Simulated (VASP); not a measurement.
Set up this calculation in VASP 6.6.1, as the native input.

| Property | Result |
| --- | --- |
| Task | relaxation of cell and atoms |
| Functional | PBE |
| Potentials or basis | VASP PAW PBE potentials, release 64 (Hf_pv, H) |
| Cutoff | 600 eV |
| k mesh | 12 × 12 × 12 |
| Occupations | gaussian, width 0.1 eV |
| Spin | no spin polarisation |
| Dipole correction | no |
| Further INCAR settings | ALGO = Normal; EDIFF = 1e-06; IBRION = 2; EDIFFG = -0.01; NSW = 100; ISIF = 3 |

The structure of HfH5 lies in POSCAR:

```
HfH5
1.0
    1.6477044636     -3.4520871289      0.0000000000
    1.6477044636      3.4520871289      0.0000000000
    0.0000000000      0.0000000000      3.2601561823
Hf H
1 5
Direct
    0.5000000000      0.5000000000      0.0000000000
    0.1858240890      0.8141759110      0.0000000000
    0.3427685021      0.6572314979      0.5000000000
    0.6572314979      0.3427685021      0.5000000000
    0.0000000000      0.0000000000      0.5000000000
    0.8141759110      0.1858240890      0.0000000000
```

These files were run (other wordings do the same):

INCAR

```
SYSTEM = HfH5
PREC = Accurate ; ENCUT = 600
EDIFF = 1E-6 ; ISMEAR = 0
SIGMA = 0.1 ; LREAL = .FALSE.
LASPH = .TRUE. ; NELM = 60
ALGO = Normal ; ISIF = 3
LWAVE = .FALSE. ; LCHARG = .FALSE.
GGA = PE ; IBRION = 2
NSW = 100 ; EDIFFG = -0.01
```

KPOINTS

```
Automatic mesh
0
G
  12 12 12
  0 0 0
```

Potentials or basis: VASP PAW PBE potentials, release 64 (Hf_pv, H).

Command:

```sh
$ cat potpaw_PBE.64/Hf_pv/POTCAR potpaw_PBE.64/H/POTCAR > POTCAR
$ mpirun -np 1 vasp_std > vasp.out
```

It gave:

```
Relaxed volume                        : 6.13 Å³/atom
Relaxed cell                          : a = 3.794 Å, b = 3.794 Å, c = 3.276 Å, α = 90.00°, β = 90.00°, γ = 128.73°
Space group after relaxing (to 0.1 Å) : Cmmm (No. 65)
Energy gained by relaxing             : 0.6 meV/atom
Ionic steps                           : 7
Pressure after relaxing               : 0.0 GPa
Largest force after relaxing          : 0.009 eV/Å
Band gap on the k mesh                : zero (an odd number of electrons rules out a gap without spin polarisation)
```

Caveat: spin-orbit coupling is left out, which moves the levels of the heavy elements; an odd number of electrons without spin polarisation forces a metal; a magnetic or distorted state may lie lower.

Wall time 3.3 min on 1 thread of Intel(R) Xeon(R) 6975P-C (Granite Rapids), on a shared host, peak memory 0.33 GiB.
